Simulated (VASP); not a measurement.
# Sn (I4_1/amd) in VASP: notebook

The runs below take Sn through single point, relaxation of cell and atoms, with PBEsol, LDA.

Everything below comes from runs of VASP 6.6.1. Logs are shortened: lines on timing, memory, paths and dates and some standing lists are left out, and cuts for length are marked.

### 1 The cell of the first run

The structure is tetragonal, space group I4_1/amd (No. 141). Conventional cell: a = 5.832 Å, b = 5.832 Å, c = 3.148 Å, α = 90.00°, β = 90.00°, γ = 90.00°. Sn (site symmetry -4m2) has 10 Sn at 3.02 to 3.75 Å within 4.0 Å.

### 2 Single point, PBEsol

The input, INCAR:

```
  ALGO = Normal
  EDIFF = 1E-6
  ENCUT = 500
  GGA = PS
  GGA_COMPAT = F
  ISIF = 2
  ISMEAR = 1
  LASPH = T
  LCHARG = F
  LREAL = F
  LWAVE = F
  NBANDS = 21
  NELM = 120
  PREC = Accurate
  SIGMA = 0.1
```

The input, KPOINTS:

```
Automatic mesh
0
Gamma
  6 6 6
  0.5 0.5 0.5
```

The input, POSCAR:

```
Sn
1.0
   -2.9161013516      2.9161013516      1.5740156593
    2.9161013516     -2.9161013516      1.5740156593
    2.9161013516      2.9161013516     -1.5740156593
Sn
2
Direct
    0.0000000000      0.0000000000      0.0000000000
    0.7500000000      0.2500000000      0.5000000000
```

Potentials or basis: VASP PAW PBE potentials, release 64 (Sn_d).

The run is started by

```bash
> cat potpaw_PBE.64/Sn_d/POTCAR > POTCAR
> mpirun -np 1 vasp_std > vasp.out
```

OUTCAR:

```text
EDIFF = 1E-6
   ENCUT = 500
   GGA = PS
   ISIF = 2
   ISMEAR = 1
   LASPH = T
   LREAL = F
   NELM = 120
   PREC = Accurate

 ion  position               nearest neighbor table
   1  0.000  0.000  0.000-   2 3.02   2 3.02   2 3.02   2 3.02   2 3.75   2 3.75   2 3.75   2 3.75

   2  0.750  0.250  0.500-   1 3.02   1 3.02   1 3.02   1 3.02   1 3.75   1 3.75   1 3.75   1 3.75

  LATTYP: Found a body centered tetragonal cell.
 ALAT       =     5.8322027032
 C/A-ratio  =     0.5397671307

  Lattice vectors:

 A1 = (  -2.9161013516,   2.9161013516,   1.5740156593)
 A2 = (   2.9161013516,  -2.9161013516,   1.5740156593)
 A3 = (   2.9161013516,   2.9161013516,  -1.5740156593)

Analysis of symmetry for initial positions (statically):
=====================================================================
 Subroutine PRICEL returns:
 Original cell was already a primitive cell.

 Routine SETGRP: Setting up the symmetry group for a
 body centered tetragonal supercell.

 Subroutine GETGRP returns: Found 16 space group operations
 (whereof  8 operations were pure point group operations)
 out of a pool of 16 trial point group operations.

The static configuration has the point symmetry D_2d.
 The point group associated with its full space group is D_4h.

Analysis of symmetry for dynamics (positions and initial velocities):
=====================================================================
 Subroutine PRICEL returns:
 Original cell was already a primitive cell.

 Routine SETGRP: Setting up the symmetry group for a
 body centered tetragonal supercell.

 Subroutine GETGRP returns: Found 16 space group operations
 (whereof  8 operations were pure point group operations)
 out of a pool of 16 trial point group operations.

The dynamic configuration has the point symmetry D_2d.
 The point group associated with its full space group is D_4h.

 Subroutine INISYM returns: Found 16 space group operations
 (whereof  8 operations are pure point group operations),
 and found     1 'primitive' translations

----------------------------------------------------------------------------------------

                                     Primitive cell

  volume of cell :      53.5395

  direct lattice vectors                    reciprocal lattice vectors
    -2.916101352  2.916101352  1.574015659     0.000000000  0.171461805  0.317658847
[... 82 lines left out ...]
   LSORBIT =      F    spin-orbit coupling
   LASPH  =      T    aspherical Exc in radial PAW
   ENCUT  =  500.0 eV  36.75 Ry    6.06 a.u.   8.05  8.05  8.05*2*pi/ulx,y,z
   NELM   =    120;   NELMIN=  2; NELMDL= -5     # of ELM steps
   EDIFF  = 0.1E-05   stopping-criterion for ELM
   LREAL  =      F    real-space projection
   EDIFFG = 0.1E-04   stopping-criterion for IOM
   NSW    =      0    number of steps for IOM
   IBRION =     -1    ionic relax: 0-MD 1-quasi-New 2-CG
   NFREE  =      0    steps in history (QN), initial steepest desc. (CG)
   ISIF   =      2    stress and relaxation
   ISYM   =      2    0-nonsym 1-usesym 2-fastsym
   POTIM  = 0.5000    time-step for ionic-motion
   TEBEG  =    0.0;   TEEND  =   0.0 temperature during run
   PSTRESS=    0.0 pullay stress
   NELECT =      28.0000    total number of electrons
   NUPDOWN=      -1.0000    fix difference up-down
   EMIN   =  10.00;   EMAX   =-10.00  energy-range for DOS
   EFERMI =   0.00;   METHOD = LEGACY
   ISMEAR =     1;   SIGMA  =   0.10  broadening in eV -4-tet -1-fermi 0-gaus
   EFERMI_NEDOS =   21; number of points for ismear=-14 and -15
   IALGO  =     38    algorithm
   IMIX   =      4    mixing-type and parameters
     AMIX     =   0.40;   BMIX     =  1.00
     AMIX_MAG =   1.60;   BMIX_MAG =  1.00
  volume/ion in A,a.u.               =      26.77       180.65
  Fermi-wavevector in a.u.,A,eV,Ry     =   1.318974  2.492499 23.669936  1.739691
  Thomas-Fermi vector in A             =   2.448905
   LORBIT       =      0    0 simple, 1 ext, 2 COOP (PROOUT), +10 PAW based schemes
   GGA     = PS    functional components
   LHFCALC =     F    Hartree Fock is set to
   AEXX    =    0.0000 exact exchange contribution
   IVDW    =     0    specifies the selected vdW correction
   LEPSILON=     F    determine dielectric tensor
   LRPA    =     F    only Hartree local field effects (RPA)
 non-spin polarized calculation
 Methfessel and Paxton  Order N= 1 SIGMA  =   0.10
  energy-cutoff  :      500.00
  volume of cell :       53.54
 maximum number of plane-waves:      1370
   NGX = 17   NGY = 17   NGZ = 17

 number of electron      27.9999992 magnetization

 Free energy of the ion-electron system (eV)
  ---------------------------------------------------
  ext. energy  EPLUGINS =         0.00000000
  ---------------------------------------------------
  free energy    TOTEN  =        -8.50958997 eV

  energy without entropy =       -8.50928166  energy(sigma->0) =       -8.50948720

 E-fermi :   8.0433     XC(G=0): -10.5149

 val. band max:        8.0313752259   @ k =   0.4167   0.0833   0.0833
 cond. band min:       8.1051745104   @ k =   0.2500   0.0833   0.0833
 fundamental gap:      0.0737992845
 Fermi energy:         8.0433320449

 k-point     1 :       0.0833    0.0833    0.0833
  band No.  band energies     occupation
      1     -13.5586      2.00000
      2     -13.4510      2.00000
      3     -13.4293      2.00000
      4     -13.3952      2.00000
      5     -13.3130      2.00000
      6     -13.2947      2.00000
[... 565 lines left out ...]
     20      18.6255      0.00000
     21      20.0720      0.00000

 [... further k-points ...]

------------------------ aborting loop because EDIFF is reached ----------------------------------------

  FORCE on cell =-STRESS in cart. coord.  units (eV):
  Direction    XX          YY          ZZ          XY          YZ          ZX
  --------------------------------------------------------------------------------------
  -------------------------------------------------------------------------------------
  Total       -0.0145301     -0.0145301     -0.0105453      0.0000000      0.0000000      0.0000000
  in kB       -0.4348156     -0.4348156     -0.3155706      0.0000000      0.0000000      0.0000000
  external PRESSURE =      -0.3950672 kB  Pullay stress =       0.0000000 kB

 VOLUME and BASIS-vectors are now :
 -----------------------------------------------------------------------------
  energy-cutoff  :      500.00
  volume of cell :       53.54
      direct lattice vectors                 reciprocal lattice vectors
    -2.916101352  2.916101352  1.574015659     0.000000000  0.171461805  0.317658847
     2.916101352 -2.916101352  1.574015659     0.171461805  0.000000000  0.317658847
     2.916101352  2.916101352 -1.574015659     0.171461805  0.171461805  0.000000000

 POSITION                                       TOTAL-FORCE (eV/Angst)
 -----------------------------------------------------------------------------------
      0.00000      0.00000      0.00000        -0.000000      0.000000     -0.000000
      0.00000      2.91610      0.78701         0.000000     -0.000000      0.000000
 -----------------------------------------------------------------------------------
    total drift:                                0.000000     -0.000000      0.000000

  FREE ENERGIE OF THE ION-ELECTRON SYSTEM (eV)
  ---------------------------------------------------
  free  energy   TOTEN  =        -8.5095899710 eV

  energy  without entropy=       -8.5092816644  energy(sigma->0) =       -8.50948720
```

OSZICAR:

```text
N       E                     dE             d eps       ncg     rms          rms(c)
DAV:   1     0.221069883176E+03    0.22107E+03   -0.13957E+04  1211   0.203E+03
DAV:   2     0.152353202348E+02   -0.20583E+03   -0.20154E+03  1196   0.459E+02
DAV:   3    -0.782250355524E+01   -0.23058E+02   -0.22943E+02  1341   0.136E+02
DAV:   4    -0.852619857416E+01   -0.70370E+00   -0.70346E+00  1394   0.264E+01
DAV:   5    -0.855442968633E+01   -0.28231E-01   -0.28231E-01  1639   0.500E+00    0.250E+00
DAV:   6    -0.852041786439E+01    0.34012E-01   -0.48648E-02  1599   0.325E+00    0.136E+00
DAV:   7    -0.851016120061E+01    0.10257E-01   -0.25195E-02  1600   0.230E+00    0.192E-01
DAV:   8    -0.850958347864E+01    0.57772E-03   -0.23094E-03  1499   0.670E-01    0.300E-02
DAV:   9    -0.850959045543E+01   -0.69768E-05   -0.66637E-05  1584   0.724E-02    0.104E-02
DAV:  10    -0.850958997103E+01    0.48439E-06   -0.27278E-06  1115   0.214E-02
   1 F= -.85095900E+01 E0= -.85094872E+01  d E =-.308307E-03
```

It took 12 s on 1 thread of Intel Xeon 8481C, shared host; peak memory 0.18 GiB.

What came out:

* Free energy: -8.5096 eV
* Pressure: 0.0 GPa
* Band gap on the k mesh: zero (bands 14 and 15 overlap by 3.30 eV)

Caveat: the k points lie up to 0.38 Å⁻¹ apart, too coarse for converged energies and pressures of a metal; the PAW data sets were made with another functional, which shifts forces and pressure a little; spin-orbit coupling is left out, which moves the levels of the heavy elements.

### 3 Relaxation of cell and atoms, LDA

This run uses another cell than the first one, of 27.17 Å³/atom.

The input, INCAR:

```
SYSTEM = Sn
PREC = Accurate
ENCUT = 500
EDIFF = 1E-7
ISMEAR = 1
SIGMA = 0.1
LREAL = .False.
LASPH = .True.
NELM = 120
ALGO = Normal
ISIF = 3
LWAVE = .False.
LCHARG = .False.
GGA = CA
IBRION = 2
NSW = 80
EDIFFG = -0.05
GGA_COMPAT = .False.
NELMIN = 4
```

KPOINTS is that of step 2.

The input, POSCAR:

```
Sn
1.0
   -2.9196440700      2.9196440700      1.5938000000
    2.9196440700     -2.9196440700      1.5938000000
    2.9196440700      2.9196440700     -1.5938000000
Sn
2
Direct
    0.0000000000      0.0000000000      0.0000000000
    0.7500000000      0.2500000000      0.5000000000
```

Potentials or basis: VASP PAW LDA potentials, release 64 (Sn_d).

The run is started by

```bash
> cat potpaw_LDA.64/Sn_d/POTCAR > POTCAR
> mpirun -np 1 vasp_std > vasp.out
```

Wall time 52 s (1 thread of Intel Xeon 8481C, shared host); peak memory 0.17 GiB.

The run converged. Its results:

```yaml
Free_energy: -8.9716 eV
Relaxed_volume: 26.09 Å³/atom
Relaxed_cell: a = 4.378 Å, b = 4.378 Å, c = 4.378 Å, α = 97.29°, β = 97.29°, γ = 138.27°
Space_group_after_relaxing_to_0.1_Å: I4_1/amd (No. 141)
Energy_gained_by_relaxing: 9.1 meV/atom
Ionic_steps: 5
Pressure_after_relaxing: -0.1 GPa
Band_gap_on_the_k_mesh: zero (bands 14 and 15 overlap by 3.36 eV)
```

Stress tensor (GPa, compression positive):
```
-0.13  0.00  0.00
 0.00 -0.13  0.00
 0.00  0.00  0.07
```

The path:
```
step  energy change (eV)  largest force (eV/Å)  pressure (GPa)  volume (Å³)
   1              0.0000                0.0000           -2.28        54.34
   2             -0.0158                0.0000            1.00        51.36
   3             -0.0179                0.0000            0.09        52.10
   4             -0.0179                0.0000            0.03        52.14
   5             -0.0182                0.0000           -0.06        52.19
```

Final structure:
```
Sn
1.0
    -2.89274    2.89274    1.55921
     2.89274   -2.89274    1.55921
     2.89274    2.89274   -1.55921
Sn
2
Direct
  0.00000 0.00000 0.00000
  0.75000 0.25000 0.50000
```

Levels at points of the mesh, in eV from the Fermi level:
| k point | band 12 | band 13 | band 14 | band 15 | band 16 | band 17 |
| --- | --- | --- | --- | --- | --- | --- |
| (0.08, 0.08, 0.08) | -4.99 | -1.48 | -0.64 | 3.28 | 3.59 | 4.41 |

Caveat: the k points lie up to 0.38 Å⁻¹ apart in the final cell, too coarse for converged energies and pressures of a metal; spin-orbit coupling is left out, which moves the levels of the heavy elements.

The gap in the log of VASP goes by the Fermi energy; the results here count the filled bands.